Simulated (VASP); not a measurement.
# Si2Mo (I4/mmm) in VASP: single point with LDA

Aim: the single point of Si2Mo with LDA.

Everything below comes from runs of VASP 6.6.1. Logs are shortened: lines on timing, memory, paths and dates and some standing lists are left out, and cuts for length are marked.

### Step 1. The cell of the first run

The structure is tetragonal, space group I4/mmm (No. 139). The conventional cell has a = 3.174 Å, b = 3.174 Å, c = 7.781 Å, α = 90.00°, β = 90.00°, γ = 90.00°. Si (site symmetry 4mm) has 9 Si at 2.57 to 3.17 Å and 5 Mo at 2.59 to 2.61 Å within 3.4 Å. Within 3.4 Å of Mo (site symmetry 4/mmm) lie 10 Si at 2.59 to 2.61 Å and 4 Mo at 3.17 Å.

### Step 2. Single point, LDA

The input, INCAR:

```
PREC     = Accurate       # precision mode
ENCUT    = 500            # plane-wave cutoff, eV
EDIFF    = 1E-6           # SCF threshold, eV
ISMEAR   = -1             # smearing method
SIGMA    = 0.15           # smearing width, eV
LREAL    = False          # projectors in reciprocal space
LASPH    = True           # aspherical terms in the spheres
NELM     = 120            # most SCF steps
ALGO     = Normal         # electronic algorithm
ISIF     = 2              # what is computed and relaxed
LWAVE    = False          # write WAVECAR
LCHARG   = True           # write CHGCAR
GGA      = CA             # functional
LELF     = True           # ELF
LVHAR    = True         
NBANDS   = 18             # bands
GGA_COMPAT= False
```

The input, KPOINTS:

```
Automatic mesh
0
Gamma
  18 18 18
```

The input, POSCAR:

```
Si2Mo
1.0
   -1.5869208596      1.5869208596      3.8907428657
    1.5869208596     -1.5869208596      3.8907428657
    1.5869208596      1.5869208596     -3.8907428657
Si Mo
2 1
Direct
    0.3351421641      0.3351421641      0.0000000000
    0.6648578359      0.6648578359      0.0000000000
    0.0000000000      0.0000000000      0.0000000000
```

Potentials or basis: VASP PAW LDA potentials, release 64 (Si, Mo_sv).

Started as:

```console
> cat potpaw_LDA.64/Si/POTCAR potpaw_LDA.64/Mo_sv/POTCAR > POTCAR
> mpirun -np 1 vasp_std > vasp.out
```

OUTCAR:

```text
PREC = Accurate
   ENCUT = 500
   EDIFF = 1E-6
   ISMEAR = -1
   LREAL = False
   LASPH = True
   NELM = 120
   ISIF = 2
   GGA = CA

 ion  position               nearest neighbor table
   1  0.335  0.335  0.000-   2 2.57   3 2.59   3 2.59   3 2.59   3 2.59   2 2.61   2 2.61   2 2.61
                             2 2.61   3 2.61
   2  0.665  0.665  0.000-   1 2.57   3 2.59   3 2.59   3 2.59   3 2.59   1 2.61   1 2.61   1 2.61
                             1 2.61   3 2.61
   3  0.000  0.000  0.000-   2 2.59   2 2.59   1 2.59   1 2.59   2 2.59   2 2.59   1 2.59   1 2.59
                             1 2.61   2 2.61

  LATTYP: Found a body centered tetragonal cell.
 ALAT       =     3.1738417192
 C/A-ratio  =     2.4517560798

  Lattice vectors:

 A1 = (  -1.5869208596,   1.5869208596,   3.8907428657)
 A2 = (   1.5869208596,  -1.5869208596,   3.8907428657)
 A3 = (   1.5869208596,   1.5869208596,  -3.8907428657)

Analysis of symmetry for initial positions (statically):
=====================================================================
 Subroutine PRICEL returns:
 Original cell was already a primitive cell.

 Routine SETGRP: Setting up the symmetry group for a
 body centered tetragonal supercell.

 Subroutine GETGRP returns: Found 16 space group operations
 (whereof 16 operations were pure point group operations)
 out of a pool of 16 trial point group operations.

The static configuration has the point symmetry D_4h.

Analysis of symmetry for dynamics (positions and initial velocities):
=====================================================================
 Subroutine PRICEL returns:
 Original cell was already a primitive cell.

 Routine SETGRP: Setting up the symmetry group for a
 body centered tetragonal supercell.

 Subroutine GETGRP returns: Found 16 space group operations
 (whereof 16 operations were pure point group operations)
 out of a pool of 16 trial point group operations.

The dynamic configuration has the point symmetry D_4h.

 Subroutine INISYM returns: Found 16 space group operations
 (whereof 16 operations are pure point group operations),
 and found     1 'primitive' translations

----------------------------------------------------------------------------------------

                                     Primitive cell

  volume of cell :      39.1925

  direct lattice vectors                    reciprocal lattice vectors
    -1.586920860  1.586920860  3.890742866     0.000000000  0.315075574  0.128510163
     1.586920860 -1.586920860  3.890742866     0.315075574  0.000000000  0.128510163
     1.586920860  1.586920860 -3.890742866     0.315075574  0.315075574  0.000000000

  length of vectors
     4.491605022  4.491605022  4.491605022     0.340275593  0.340275593  0.445584149

  position of ions in fractional coordinates (direct lattice)
     0.335142164  0.335142164  0.000000000
     0.664857836  0.664857836  0.000000000
     0.000000000  0.000000000  0.000000000

  ion indices of the primitive-cell ions
   primitive index   ion index
                 1           1
                 2           2
                 3           3

----------------------------------------------------------------------------------------

 KPOINTS: Automatic mesh

Automatic generation of k-mesh.
 Grid dimensions read from file:
 generate k-points for:   18   18   18

 Generating k-lattice:

  Cartesian coordinates                     Fractional coordinates (reciprocal lattice)
     0.000000000  0.017504199  0.007139454     0.055555556  0.000000000  0.000000000
     0.017504199  0.000000000  0.007139454     0.000000000  0.055555556  0.000000000
     0.017504199  0.017504199  0.000000000     0.000000000  0.000000000  0.055555556

  Length of vectors
     0.018904200  0.018904200  0.024754675

  Shift w.r.t. Gamma in fractional coordinates (k-lattice)
     0.000000000  0.000000000  0.000000000

 Subroutine IBZKPT returns following result:
 ===========================================

 Found    480 irreducible k-points:

 Following reciprocal coordinates:
            Coordinates               Weight
  0.000000  0.000000  0.000000      1.000000
  0.055556 -0.000000  0.000000      8.000000
  0.111111 -0.000000  0.000000      8.000000
  0.166667  0.000000 -0.000000      8.000000
  0.222222  0.000000 -0.000000      8.000000
  0.277778  0.000000  0.000000      8.000000
[... 16 lines left out ...]
 -0.277778  0.055556  0.000000     16.000000
 -0.222222  0.055556  0.000000     16.000000
 [... further k-points ...]
   k-points           NKPTS =    480   k-points in BZ     NKDIM =    480   number of bands    NBANDS=     18
   number of dos      NEDOS =    301   number of ions     NIONS =      3
   total plane-waves  NPLWV =  46656
   dimension x,y,z NGX =    36 NGY =   36 NGZ =   36
   dimension x,y,z NGXF=    72 NGYF=   72 NGZF=   72
   ions per type =               2   1
   NGX,Y,Z   is equivalent  to a cutoff of  13.32, 13.32, 13.32 a.u.
   NGXF,Y,Z  is equivalent  to a cutoff of  26.65, 26.65, 26.65 a.u.
 SYSTEM =  unknown system
   PREC   = accura    normal or accurate (medium, high low for compatibility)
   ISTART =      0    job   : 0-new  1-cont  2-samecut
   ICHARG =      2    charge: 1-file 2-atom 10-const
   ISPIN  =      1    spin polarized calculation?
   LNONCOLLINEAR =      F non collinear calculations
   LSORBIT =      F    spin-orbit coupling
   LASPH  =      T    aspherical Exc in radial PAW
   ENCUT  =  500.0 eV  36.75 Ry    6.06 a.u.   8.19  8.19  8.19*2*pi/ulx,y,z
   NELM   =    120;   NELMIN=  2; NELMDL= -5     # of ELM steps
   EDIFF  = 0.1E-05   stopping-criterion for ELM
   LREAL  =      F    real-space projection
   EDIFFG = 0.1E-04   stopping-criterion for IOM
   NSW    =      0    number of steps for IOM
   IBRION =     -1    ionic relax: 0-MD 1-quasi-New 2-CG
   NFREE  =      0    steps in history (QN), initial steepest desc. (CG)
   ISIF   =      2    stress and relaxation
   ISYM   =      2    0-nonsym 1-usesym 2-fastsym
   POTIM  = 0.5000    time-step for ionic-motion
   TEBEG  =    0.0;   TEEND  =   0.0 temperature during run
   PSTRESS=    0.0 pullay stress
   NELECT =      22.0000    total number of electrons
   NUPDOWN=      -1.0000    fix difference up-down
   EMIN   =  10.00;   EMAX   =-10.00  energy-range for DOS
   EFERMI =   0.00;   METHOD = LEGACY
   ISMEAR =    -1;   SIGMA  =   0.15  broadening in eV -4-tet -1-fermi 0-gaus
   EFERMI_NEDOS =   21; number of points for ismear=-14 and -15
   IALGO  =     38    algorithm
   IMIX   =      4    mixing-type and parameters
     AMIX     =   0.40;   BMIX     =  1.00
     AMIX_MAG =   1.60;   BMIX_MAG =  1.00
  volume/ion in A,a.u.               =      13.06        88.16
  Fermi-wavevector in a.u.,A,eV,Ry     =   1.350459  2.551997 24.813479  1.823739
  Thomas-Fermi vector in A             =   2.477962
   LORBIT       =      0    0 simple, 1 ext, 2 COOP (PROOUT), +10 PAW based schemes
   GGA     = CA    functional components
   LHFCALC =     F    Hartree Fock is set to
   AEXX    =    0.0000 exact exchange contribution
   IVDW    =     0    specifies the selected vdW correction
   LEPSILON=     F    determine dielectric tensor
   LRPA    =     F    only Hartree local field effects (RPA)
 non-spin polarized calculation
  energy-cutoff  :      500.00
  volume of cell :       39.19
 maximum number of plane-waves:      1015
 NGX is ok and might be reduce to    36

 number of electron      22.0000000 magnetization

 Free energy of the ion-electron system (eV)
  ---------------------------------------------------
  ext. energy  EPLUGINS =         0.00000000
  ---------------------------------------------------
  free energy    TOTEN  =       -25.82993417 eV

  energy without entropy =      -25.80268899  energy(sigma->0) =      -25.81631158

 E-fermi :  12.5813     XC(G=0): -12.6761

 val. band max:       12.5327595927   @ k =  -0.4444  -0.4444   0.4444
 cond. band min:      12.5870391120   @ k =  -0.3333  -0.3333   0.2778
 fundamental gap:      0.0542795192
 Fermi energy:        12.5813348375

 k-point     1 :       0.0000    0.0000    0.0000
  band No.  band energies     occupation
      1     -47.7489      2.00000
      2     -22.1139      2.00000
      3     -22.0154      2.00000
      4     -22.0154      2.00000
      5      -0.9717      2.00000
      6       6.0557      2.00000
[... 10 lines left out ...]
     17      17.8559      0.00000
     18      17.8559      0.00000

 k-point     2 :       0.0556   -0.0000    0.0000
  band No.  band energies     occupation
      1     -47.7483      2.00000
      2     -22.1132      2.00000
      3     -22.0243      2.00000
      4     -22.0146      2.00000
      5      -0.9141      2.00000
      6       6.0636      2.00000
[... 10 lines left out ...]
     17      17.8892      0.00000
     18      18.2223      0.00000

 k-point     3 :       0.1111   -0.0000    0.0000
  band No.  band energies     occupation
      1     -47.7464      2.00000
      2     -22.1113      2.00000
      3     -22.0499      2.00000
      4     -22.0122      2.00000
      5      -0.7424      2.00000
      6       6.0760      2.00000
[... 10 lines left out ...]
     17      18.0681      0.00000
     18      19.0235      0.00000

 k-point     4 :       0.1667    0.0000   -0.0000
  band No.  band energies     occupation
      1     -47.7435      2.00000
      2     -22.1086      2.00000
      3     -22.0887      2.00000
      4     -22.0086      2.00000
      5      -0.4611      2.00000
      6       6.0519      2.00000
[... 375 lines left out ...]
      4     -22.0032      2.00000
      5       0.9268      2.00000
      6       5.1493      2.00000
[... 10 lines left out ...]
     17      19.8559      0.00000
     18      21.2109      0.00000

 k-point    23 :      -0.2778    0.0556    0.0000
  band No.  band energies     occupation
      1     -47.7356      2.00000
      2     -22.1852      2.00000
      3     -22.0988      2.00000
      4     -22.0078      2.00000
      5       0.3781      2.00000
      6       5.7452      2.00000
[... 10 lines left out ...]
     17      19.6353      0.00000
     18      20.9905      0.00000

 k-point    24 :      -0.2222    0.0556    0.0000
  band No.  band energies     occupation
      1     -47.7394      2.00000
      2     -22.1353      2.00000
      3     -22.1027      2.00000
      4     -22.0126      2.00000
      5      -0.0860      2.00000
      6       6.1598      2.00000
[... 10 lines left out ...]
     17      18.9747      0.00000
     18      21.1314      0.00000

 [... further k-points ...]

------------------------ aborting loop because EDIFF is reached ----------------------------------------

  FORCE on cell =-STRESS in cart. coord.  units (eV):
  Direction    XX          YY          ZZ          XY          YZ          ZX
  --------------------------------------------------------------------------------------
  -------------------------------------------------------------------------------------
  Total        0.1523812      0.1523812      0.1612492      0.0000000      0.0000000      0.0000000
  in kB        6.2292972      6.2292972      6.5918161      0.0000000      0.0000000      0.0000000
  external PRESSURE =       6.3501368 kB  Pullay stress =       0.0000000 kB

 VOLUME and BASIS-vectors are now :
 -----------------------------------------------------------------------------
  energy-cutoff  :      500.00
  volume of cell :       39.19
      direct lattice vectors                 reciprocal lattice vectors
    -1.586920860  1.586920860  3.890742866     0.000000000  0.315075574  0.128510163
     1.586920860 -1.586920860  3.890742866     0.315075574  0.000000000  0.128510163
     1.586920860  1.586920860 -3.890742866     0.315075574  0.315075574  0.000000000

 POSITION                                       TOTAL-FORCE (eV/Angst)
 -----------------------------------------------------------------------------------
      0.00000      0.00000      2.60790         0.000000      0.000000     -0.012527
      0.00000      0.00000      5.17358         0.000000      0.000000      0.012527
      0.00000      0.00000      0.00000        -0.000000     -0.000000     -0.000000
 -----------------------------------------------------------------------------------
    total drift:                               -0.000000     -0.000000      0.000000

  FREE ENERGIE OF THE ION-ELECTRON SYSTEM (eV)
  ---------------------------------------------------
  free  energy   TOTEN  =       -25.8299341747 eV

  energy  without entropy=      -25.8026889910  energy(sigma->0) =      -25.81631158
```

It took 6.2 min on 1 thread of Intel Xeon 8481C, shared host; peak memory 0.41 GiB.

Results:

```
Free energy            : -25.8299 eV
Pressure               : 0.6 GPa
Largest force          : 0.013 eV/Å
Band gap on the k mesh : zero (bands 11 and 12 overlap by 0.94 eV)
```

Forces on the atoms (eV/Å):
```
Si   0.000  0.000 -0.013
Si   0.000  0.000  0.013
Mo   0.000  0.000  0.000
```

Levels at points of the mesh, in eV from the Fermi level:
```tsv
k point	band 8	band 9	band 10	band 11	band 12	band 13	band 14	band 15
(0.00, 0.00, 0.00)	-3.20	-2.67	-2.67	0.39	3.19	3.30	3.60	3.60
(0.50, 0.00, 0.00)	-4.51	-2.66	-2.64	-0.52	2.32	3.15	4.24	4.26
(0.50, 0.50, 0.00)	-5.17	-4.50	-3.15	-1.15	2.37	2.82	3.23	3.44
(0.50, 0.50, 0.50)	-2.26	-0.60	-0.60	-0.44	-0.44	0.54	4.79	5.33
```

The gap in the log of VASP goes by the Fermi energy; the results here count the filled bands.